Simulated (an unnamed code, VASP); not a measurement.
## Two plane-wave programs on Mg5CdS6

```
Mg Cd S
1.0
     3.73506    0.00000    0.00000
     0.00000    3.73506    0.00000
     0.00000    0.00000   15.86455
Mg Cd S
5 1 6
Direct
  0.00000 0.00000 0.66346
  0.50000 0.50000 0.50000
  0.00000 0.00000 0.33654
  0.50000 0.50000 0.17101
  0.50000 0.50000 0.82899
  0.00000 0.00000 0.00000
  0.00000 0.00000 0.50000
  0.50000 0.50000 0.33590
  0.00000 0.00000 0.17279
  0.50000 0.50000 0.00000
  0.00000 0.00000 0.82721
  0.50000 0.50000 0.66410
```

Alike in both runs: functional PBE; k mesh 8 × 8 × 2; occupations gaussian, width 0.02 eV; no spin polarisation.

The unnamed code relaxed the structure, and its values are those at the end. VASP's run is a single point on that final structure, the one shown.

```csv
,VASP,unnamed code
version,VASP 6.6.1,unnamed code
potentials or method,"VASP PAW PBE potentials, release 64 (Mg, Cd, S)","scalar-relativistic, plane waves, PAW"
plane-wave cutoff (eV),520,420
valence electrons in the cell,58,106
```

```csv
,VASP,unnamed code,unnamed code less VASP
gap on the k mesh at the Fermi level (eV),1.17,1.18,+0.006
least direct gap on the mesh (eV),1.94,1.95,+0.015
pressure (GPa),-0.1,0.0,+0.14
rms of the force components (eV/Å),0.007,0.001,-0.0060
```

VASP's potentials hold 58 valence electrons a cell and the unnamed code's 106, so a difference there can come from the potentials and not from the codes.

How long it took:

- unnamed code: 8.3 s of wall time on 4 threads of an Intel Xeon 6975P-C (Granite Rapids), started by `dft run input.yaml --threads 4 --pin off --max-ram 8192MiB --backend cpu --events-out ev --progress --plain --runs-dir out`.

Each time is that of a single run on a shared host, so it is rough. The unnamed code's time covers its whole relaxation, of 2 steps. The unnamed code was a development build.
